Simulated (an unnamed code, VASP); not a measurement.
## Si4Ru in VASP and in the unnamed code

The input INCAR:

```
SYSTEM = Si4Ru
PREC = Accurate
ENCUT = 520
EDIFF = 1E-7
ISMEAR = 0
SIGMA = 0.2
LREAL = .FALSE.
LASPH = .TRUE.
NELM = 80
ALGO = Normal
ISIF = 2
LWAVE = .FALSE.
LCHARG = .FALSE.
GGA = PE
NBANDS = 41
```

File KPOINTS:

```
regular mesh
0
G
  8 4 4
  0 0 0
```

POSCAR

```
Si4Ru
1.0
    0.0000000000     -3.0140954748      0.0000000000
   -6.0281909497      0.0000000000      0.0000000000
    0.0000000000      0.0000000000     -8.1654418024
Si Ru
8 2
Direct
    0.5000000000      0.7500000000      0.1540868627
    0.5000000000      0.2500000000      0.1540868627
    0.5000000000      0.7500000000      0.8459131373
    0.5000000000      0.2500000000      0.8459131373
    1.0000000000      0.5000000000      0.6780500781
    1.0000000000      1.0000000000      0.6780500781
    1.0000000000      1.0000000000      0.3219499219
    1.0000000000      0.5000000000      0.3219499219
    0.5000000000      0.7500000000      0.5000000000
    0.5000000000      0.2500000000      0.5000000000
```

Input for the unnamed code:

```yaml
crystal:
  lattice:
    - [0.0, -3.0140954748, 0.0]
    - [-6.0281909497, 0.0, 0.0]
    - [0.0, 0.0, -8.1654418024]
  atoms:
    - { symbol: Si, position: [0.5, 0.75, 0.1540868627] }
    - { symbol: Si, position: [0.5, 0.25, 0.1540868627] }
    - { symbol: Si, position: [0.5, 0.75, 0.8459131373] }
    - { symbol: Si, position: [0.5, 0.25, 0.8459131373] }
    - { symbol: Si, position: [1.0, 0.5, 0.6780500781] }
    - { symbol: Si, position: [1.0, 1.0, 0.6780500781] }
    - { symbol: Si, position: [1.0, 1.0, 0.3219499219] }
    - { symbol: Si, position: [1.0, 0.5, 0.3219499219] }
    - { symbol: Ru, position: [0.5, 0.75, 0.5] }
    - { symbol: Ru, position: [0.5, 0.25, 0.5] }
basis:
  ecutwfc: 420
kpoints:
  mp_grid: { grid: [8, 4, 4] }
hamiltonian:
  xc: pbe
scf:
  occupations: { method: gaussian, width: 0.2 }
  lower_state_search: "off"
output:
  forces: true
  stress: true
  eigenvalues: true
```

Alike in both runs: task single point; functional PBE; k mesh 8 × 4 × 4; occupations gaussian, width 0.2 eV; no spin polarisation.

|  | VASP | unnamed code |
| --- | --- | --- |
| version | VASP 6.6.1 | unnamed code |
| potentials or method | VASP PAW PBE potentials, release 64 (Si, Ru_pv) | scalar-relativistic, plane waves, PAW |
| plane-wave cutoff (eV) | 520 | 420 |
| valence electrons in the cell | 60 | 64 |

```csv
,VASP,unnamed code,unnamed code less VASP
gap on the k mesh at the Fermi level (eV),none,none,-
pressure (GPa),-0.1,0.0,+0.06
"traceless stress, the component that is largest in VASP (GPa)",0.28,0.29,+0.014
rms of the force components (eV/Å),0.019,0.020,+0.0013
```

Atom by atom the forces differ by 0.002 eV/Å (rms over components). A gap of «none» marks a metal or a gap that the smearing closes. VASP's potentials hold 60 valence electrons a cell and the unnamed code's 64, so a difference there can come from the potentials and not from the codes.

Run times:

- unnamed code: 22 s of wall time on 1 thread of an Intel Xeon Platinum 8259CL (Skylake/Cascade Lake), started by `dft run input.yaml --threads 1 --pin off --max-ram 2560MiB --backend cpu --events-out ev --progress --plain --runs-dir out`.

Each time is that of a single run on a host shared with other jobs, which can slow it. A run may also have computed things that aren't shown. The unnamed code was a development build. These times show the scale of the cost.
